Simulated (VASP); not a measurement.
# Na in VASP: single point with PBE

Aim: the single point of Na with PBE.

All numbers are computed with VASP 6.6.1; they aren't measurements. Logs are shortened: lines on timing, memory, paths and dates and some standing lists are left out, and cuts for length are marked.

### 1 The cell of the first run

The cell holds a sublattice, 1 atom: a = 8.849 Å, b = 8.849 Å, c = 8.849 Å, α = 60.00°, β = 60.00°, γ = 60.00°.

### 2 Single point, PBE

INCAR reads:

```
SYSTEM = Na
PREC = Accurate
ENCUT = 400
EDIFF = 1E-6
ISMEAR = 0
SIGMA = 0.1
LREAL = .False.
LASPH = .True.
NELM = 120
ALGO = Normal
ISIF = 2
LWAVE = .False.
LCHARG = .False.
GGA = PE
NBANDS = 10
GGA_COMPAT = .False.
```

KPOINTS reads:

```
regular mesh
0
Gamma
  4 4 4
  0 0 0
```

POSCAR reads:

```
Na
1.0
    0.0000000000      6.2574050000      6.2574050000
    6.2574050000      0.0000000000      6.2574050000
    6.2574050000      6.2574050000      0.0000000000
Na
1
Direct
    0.5000000000      0.5000000000      0.5000000000
```

Potentials or basis: VASP PAW PBE potentials, release 64 (Na_pv).

On the command line:

```sh
$ cat potpaw_PBE.64/Na_pv/POTCAR > POTCAR
$ mpirun -np 1 vasp_std > vasp.out
```

OUTCAR:

```text
SYSTEM = Na
   PREC = Accurate
   ENCUT = 400
   EDIFF = 1E-6
   ISMEAR = 0
   LREAL = .False.
   LASPH = .True.
   NELM = 120
   ISIF = 2
   GGA = PE

 ion  position               nearest neighbor table
   1  0.500  0.500  0.500-

  LATTYP: Found a face centered cubic cell.
 ALAT       =    12.5148100000

  Lattice vectors:

 A1 = (   0.0000000000,   6.2574050000,   6.2574050000)
 A2 = (   6.2574050000,   0.0000000000,   6.2574050000)
 A3 = (   6.2574050000,   6.2574050000,   0.0000000000)

Analysis of symmetry for initial positions (statically):
=====================================================================
 Subroutine PRICEL returns:
 Original cell was already a primitive cell.

 Routine SETGRP: Setting up the symmetry group for a
 face centered cubic supercell.

 Subroutine GETGRP returns: Found 48 space group operations
 (whereof 48 operations were pure point group operations)
 out of a pool of 48 trial point group operations.

The static configuration has the point symmetry O_h .

Analysis of symmetry for dynamics (positions and initial velocities):
=====================================================================
 Subroutine PRICEL returns:
 Original cell was already a primitive cell.

 Routine SETGRP: Setting up the symmetry group for a
 face centered cubic supercell.

 Subroutine GETGRP returns: Found 48 space group operations
 (whereof 48 operations were pure point group operations)
 out of a pool of 48 trial point group operations.

The dynamic configuration has the point symmetry O_h .

 Subroutine INISYM returns: Found 48 space group operations
 (whereof 48 operations are pure point group operations),
 and found     1 'primitive' translations

----------------------------------------------------------------------------------------

                                     Primitive cell

  volume of cell :     490.0189

  direct lattice vectors                    reciprocal lattice vectors
     0.000000000  6.257405000  6.257405000    -0.079905328  0.079905328  0.079905328
     6.257405000  0.000000000  6.257405000     0.079905328 -0.079905328  0.079905328
     6.257405000  6.257405000  0.000000000     0.079905328  0.079905328 -0.079905328

  length of vectors
     8.849307016  8.849307016  8.849307016     0.138400088  0.138400088  0.138400088

  position of ions in fractional coordinates (direct lattice)
     0.500000000  0.500000000  0.500000000

  ion indices of the primitive-cell ions
   primitive index   ion index
                 1           1

----------------------------------------------------------------------------------------

 KPOINTS: regular mesh

Automatic generation of k-mesh.
 Grid dimensions read from file:
 generate k-points for:    4    4    4

 Generating k-lattice:

  Cartesian coordinates                     Fractional coordinates (reciprocal lattice)
    -0.019976332  0.019976332  0.019976332     0.250000000  0.000000000  0.000000000
     0.019976332 -0.019976332  0.019976332     0.000000000  0.250000000  0.000000000
     0.019976332  0.019976332 -0.019976332     0.000000000  0.000000000  0.250000000

  Length of vectors
     0.034600022  0.034600022  0.034600022

  Shift w.r.t. Gamma in fractional coordinates (k-lattice)
     0.000000000  0.000000000  0.000000000

 Subroutine IBZKPT returns following result:
 ===========================================

 Found      8 irreducible k-points:

 Following reciprocal coordinates:
            Coordinates               Weight
  0.000000  0.000000  0.000000      1.000000
  0.250000  0.000000  0.000000      8.000000
  0.500000  0.000000  0.000000      4.000000
  0.250000  0.250000  0.000000      6.000000
  0.500000  0.250000  0.000000     24.000000
 -0.250000  0.250000  0.000000     12.000000
  0.500000  0.500000  0.000000      3.000000
 -0.250000  0.500000  0.250000      6.000000
   k-points           NKPTS =      8   k-points in BZ     NKDIM =      8   number of bands    NBANDS=     10
   number of dos      NEDOS =    301   number of ions     NIONS =      1
   total plane-waves  NPLWV = 216000
   dimension x,y,z NGX =    60 NGY =   60 NGZ =   60
   dimension x,y,z NGXF=   120 NGYF=  120 NGZF=  120
   ions per type =               1
   NGX,Y,Z   is equivalent  to a cutoff of  11.27, 11.27, 11.27 a.u.
   NGXF,Y,Z  is equivalent  to a cutoff of  22.54, 22.54, 22.54 a.u.
 SYSTEM =  Na
   PREC   = accura    normal or accurate (medium, high low for compatibility)
   ISTART =      0    job   : 0-new  1-cont  2-samecut
   ICHARG =      2    charge: 1-file 2-atom 10-const
   ISPIN  =      1    spin polarized calculation?
   LNONCOLLINEAR =      F non collinear calculations
   LSORBIT =      F    spin-orbit coupling
   LASPH  =      T    aspherical Exc in radial PAW
   ENCUT  =  400.0 eV  29.40 Ry    5.42 a.u.  14.43 14.43 14.43*2*pi/ulx,y,z
   NELM   =    120;   NELMIN=  2; NELMDL= -5     # of ELM steps
   EDIFF  = 0.1E-05   stopping-criterion for ELM
   LREAL  =      F    real-space projection
   EDIFFG = 0.1E-04   stopping-criterion for IOM
   NSW    =      0    number of steps for IOM
   IBRION =     -1    ionic relax: 0-MD 1-quasi-New 2-CG
   NFREE  =      0    steps in history (QN), initial steepest desc. (CG)
   ISIF   =      2    stress and relaxation
   ISYM   =      2    0-nonsym 1-usesym 2-fastsym
   POTIM  = 0.5000    time-step for ionic-motion
   TEBEG  =    0.0;   TEEND  =   0.0 temperature during run
   PSTRESS=    0.0 pullay stress
   NELECT =       7.0000    total number of electrons
   NUPDOWN=      -1.0000    fix difference up-down
   EMIN   =  10.00;   EMAX   =-10.00  energy-range for DOS
   EFERMI =   0.00;   METHOD = LEGACY
   ISMEAR =     0;   SIGMA  =   0.10  broadening in eV -4-tet -1-fermi 0-gaus
   EFERMI_NEDOS =   21; number of points for ismear=-14 and -15
   IALGO  =     38    algorithm
   IMIX   =      4    mixing-type and parameters
     AMIX     =   0.40;   BMIX     =  1.00
     AMIX_MAG =   1.60;   BMIX_MAG =  1.00
  volume/ion in A,a.u.               =     490.02      3306.81
  Fermi-wavevector in a.u.,A,eV,Ry     =   0.397225  0.750646  2.146832  0.157788
  Thomas-Fermi vector in A             =   1.343916
   LORBIT       =      0    0 simple, 1 ext, 2 COOP (PROOUT), +10 PAW based schemes
   GGA     = PE    functional components
   LHFCALC =     F    Hartree Fock is set to
   AEXX    =    0.0000 exact exchange contribution
   IVDW    =     0    specifies the selected vdW correction
   LEPSILON=     F    determine dielectric tensor
   LRPA    =     F    only Hartree local field effects (RPA)
 non-spin polarized calculation
 Gauss-broadening in eV      SIGMA  =   0.10
  energy-cutoff  :      400.00
  volume of cell :      490.02
 maximum number of plane-waves:      8964
 NGX is ok and might be reduce to    60
   NGX = 29   NGY = 29   NGZ = 29

 number of electron       7.0000008 magnetization

 Free energy of the ion-electron system (eV)
  ---------------------------------------------------
  ext. energy  EPLUGINS =         0.00000000
  ---------------------------------------------------
  free energy    TOTEN  =        -0.08520864 eV

  energy without entropy =       -0.03953088  energy(sigma->0) =       -0.06236976

 E-fermi :  -2.4133     XC(G=0):  -1.9252

 val. band max:       -2.4186261774   @ k =  -0.2500   0.2500   0.0000
 cond. band min:      -2.4131003398   @ k =   0.5000   0.0000   0.0000
 fundamental gap:      0.0055258376
 Fermi energy:        -2.4133055455

 k-point     1 :       0.0000    0.0000    0.0000
  band No.  band energies     occupation
      1     -28.3870      2.00000
      2     -28.3870      2.00000
      3     -28.3870      2.00000
      4      -2.5856      1.98516
      5       0.1100      0.00000
      6       0.1100      0.00000
      7       0.1100      0.00000
      8       0.2847      0.00000
      9       1.3838      0.00000
     10       1.3838      0.00000

 k-point     2 :       0.2500    0.0000    0.0000
  band No.  band energies     occupation
      1     -28.3870      2.00000
      2     -28.3870      2.00000
      3     -28.3870      2.00000
      4      -2.5079      1.81916
      5      -0.5367      0.00000
      6       0.0457      0.00000
      7       0.0457      0.00000
      8       0.6498      0.00000
      9       1.4141      0.00000
     10       1.4273      0.00000

 k-point     3 :       0.5000    0.0000    0.0000
  band No.  band energies     occupation
      1     -28.3870      2.00000
      2     -28.3870      2.00000
      3     -28.3869      2.00000
      4      -2.4131      0.99768
      5      -0.8789      0.00000
      6      -0.0051      0.00000
      7      -0.0051      0.00000
      8       0.5777      0.00000
      9       1.2697      0.00000
     10       1.2698      0.00000

 k-point     4 :       0.2500    0.2500    0.0000
  band No.  band energies     occupation
      1     -28.3871      2.00000
      2     -28.3871      2.00000
      3     -28.3870      2.00000
      4      -2.4823      1.67091
      5      -0.5029      0.00000
      6      -0.1028      0.00000
      7      -0.1028      0.00000
      8       0.7905      0.00000
      9       0.8894      0.00000
     10       1.4525      0.00000

 k-point     5 :       0.5000    0.2500    0.0000
  band No.  band energies     occupation
      1     -28.3870      2.00000
      2     -28.3870      2.00000
      3     -28.3870      2.00000
      4      -2.3870      0.70979
      5      -0.7438      0.00000
      6      -0.3801      0.00000
      7      -0.1475      0.00000
      8       0.6850      0.00000
      9       1.1775      0.00000
     10       1.5051      0.00000

 k-point     6 :      -0.2500    0.2500    0.0000
  band No.  band energies     occupation
      1     -28.3870      2.00000
      2     -28.3870      2.00000
      3     -28.3870      2.00000
      4      -2.4186      1.05998
      5      -0.6865      0.00000
      6      -0.4037      0.00000
      7      -0.0174      0.00000
      8       0.9041      0.00000
      9       1.2684      0.00000
     10       1.3800      0.00000

 k-point     7 :       0.5000    0.5000    0.0000
  band No.  band energies     occupation
      1     -28.3870      2.00000
      2     -28.3870      2.00000
      3     -28.3870      2.00000
      4      -2.3570      0.42590
      5      -0.7801      0.00000
      6      -0.2528      0.00000
      7      -0.2528      0.00000
      8       0.3946      0.00000
      9       0.6624      0.00000
     10       2.3294      0.00000

 k-point     8 :      -0.2500    0.5000    0.2500
  band No.  band energies     occupation
      1     -28.3870      2.00000
      2     -28.3870      2.00000
      3     -28.3870      2.00000
      4      -2.3541      0.40215
      5      -0.5870      0.00000
      6      -0.5870      0.00000
      7      -0.3925      0.00000
      8       0.9481      0.00000
      9       1.3853      0.00000
     10       1.3853      0.00000

------------------------ aborting loop because EDIFF is reached ----------------------------------------

  FORCE on cell =-STRESS in cart. coord.  units (eV):
  Direction    XX          YY          ZZ          XY          YZ          ZX
  --------------------------------------------------------------------------------------
  -------------------------------------------------------------------------------------
  Total       -0.1153929     -0.1153929     -0.1153929     -0.0000000     -0.0000000      0.0000000
  in kB       -0.3772913     -0.3772913     -0.3772913     -0.0000000     -0.0000000      0.0000000
  external PRESSURE =      -0.3772913 kB  Pullay stress =       0.0000000 kB

 VOLUME and BASIS-vectors are now :
 -----------------------------------------------------------------------------
  energy-cutoff  :      400.00
  volume of cell :      490.02
      direct lattice vectors                 reciprocal lattice vectors
     0.000000000  6.257405000  6.257405000    -0.079905328  0.079905328  0.079905328
     6.257405000  0.000000000  6.257405000     0.079905328 -0.079905328  0.079905328
     6.257405000  6.257405000  0.000000000     0.079905328  0.079905328 -0.079905328

 POSITION                                       TOTAL-FORCE (eV/Angst)
 -----------------------------------------------------------------------------------
      6.25741      6.25741      6.25741         0.000000      0.000000      0.000000
 -----------------------------------------------------------------------------------
    total drift:                                0.000000      0.000000      0.000000

  FREE ENERGIE OF THE ION-ELECTRON SYSTEM (eV)
  ---------------------------------------------------
  free  energy   TOTEN  =        -0.0852086430 eV

  energy  without entropy=       -0.0395308777  energy(sigma->0) =       -0.06236976
```

It took 21 s on 1 thread of Intel Xeon Platinum 8488C (Sapphire Rapids), shared host; peak memory 0.45 GiB.

What came out:

```
Free energy            : -0.0852 eV
Pressure               : 0.0 GPa
Band gap on the k mesh : zero (an odd number of electrons rules out a gap without spin polarisation)
```
